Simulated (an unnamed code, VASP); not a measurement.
Two plane-wave programs on Al2BP3

The input INCAR:

```
SYSTEM = Al2BP3
PREC     = Accurate       ! precision mode
ENCUT    = 600            ! plane-wave cutoff, eV
EDIFF    = 1E-6           ! SCF threshold, eV
ISMEAR   = 0              ! smearing method
SIGMA    = 0.1            ! smearing width, eV
LREAL    = .FALSE.        ! projectors in reciprocal space
LASPH    = .TRUE.         ! aspherical terms in the spheres
NELM     = 100            ! most SCF steps
ALGO     = Normal         ! electronic algorithm
ISIF     = 3              ! what is computed and relaxed
LWAVE    = .FALSE.        ! write WAVECAR
LCHARG   = .FALSE.        ! write CHGCAR
GGA      = PE             ! functional
IBRION   = 2              ! ionic algorithm
NSW      = 90             ! ionic steps
EDIFFG   = -0.04          ! ionic threshold
```

Contents of KPOINTS:

```
Automatic mesh
0
G
  6 6 2
  0 0 0
```

File POSCAR:

```
Al2BP3
1.0
    3.6010285800      0.0000000000      0.0000000000
   -1.8005142900      3.1185822300      0.0000000000
    0.0000000000      0.0000000000      8.8206825800
Al B P
2 1 3
Direct
    0.3333333300      0.6666666700      0.6666666700
    0.6666666700      0.3333333300      0.3333333300
    0.0000000000      0.0000000000      0.0000000000
    0.3333333300      0.6666666700      0.9166666700
    0.6666666700      0.3333333300      0.5833333300
    0.0000000000      0.0000000000      0.2500000000
```

Input for the unnamed code:

```yaml
crystal:
  lattice:
    - [3.60102858, 0.0, 0.0]
    - [-1.80051429, 3.11858223, 0.0]
    - [0.0, 0.0, 8.82068258]
  atoms:
    - { symbol: Al, position: [0.33333333, 0.66666667, 0.66666667] }
    - { symbol: Al, position: [0.66666667, 0.33333333, 0.33333333] }
    - { symbol: B, position: [0.0, 0.0, 0.0] }
    - { symbol: P, position: [0.33333333, 0.66666667, 0.91666667] }
    - { symbol: P, position: [0.66666667, 0.33333333, 0.58333333] }
    - { symbol: P, position: [0.0, 0.0, 0.25] }
basis:
  ecutwfc: 420
kpoints:
  mp_grid: { grid: [6, 6, 2] }
hamiltonian:
  xc: pbe
scf:
  occupations: { method: gaussian, width: 0.1 }
  lower_state_search: "off"
output:
  forces: true
  stress: true
  eigenvalues: true
relax:
  adjacent_minimum: "off"
  f_tol: 0.04
  max_steps: 70
  cell: { stress_tol: 0.4 }
```

Alike in both runs: task relaxation of cell and atoms; functional PBE; k mesh 6 × 6 × 2; occupations gaussian, width 0.1 eV; no spin polarisation.

|  | VASP | unnamed code |
| --- | --- | --- |
| version | VASP 6.6.1 | unnamed code |
| potentials or method | VASP PAW PBE potentials, release 64 (Al, B, P) | scalar-relativistic, plane waves, PAW |
| plane-wave cutoff (eV) | 600 | 420 |
| valence electrons in the cell | 24 | 24 |

|  | VASP | unnamed code | unnamed code less VASP |
| --- | --- | --- | --- |
| gap on the k mesh at the Fermi level, each at its own relaxed structure (eV) | 1.07 | 1.07 | -0.002 |
| relaxed volume (Å³/atom) | 17.82 | 17.83 | +0.007 |
| relaxed length of the cell vector where the two differ most in proportion (Å) | 9.163 | 9.173 | +0.0097 |

Run times:

|  | unnamed code | VASP |
| --- | --- | --- |
| wall time | 15 s | not given |
| run on | 1 thread | 1 core |
| processor | Arm Neoverse V2 | Intel Xeon 6975P-C (Granite Rapids) |
| launch command | `dft run input.yaml --threads 1 --pin off --max-ram 2560MiB --backend cpu --events-out ev --progress --plain --runs-dir out` | `mpirun -np 1 vasp_std > vasp.out` |

Each time is that of a single run on a shared host, so it is rough. The unnamed code's time covers its whole relaxation, of 6 steps. The unnamed code was a development build. These times show the scale of the cost.
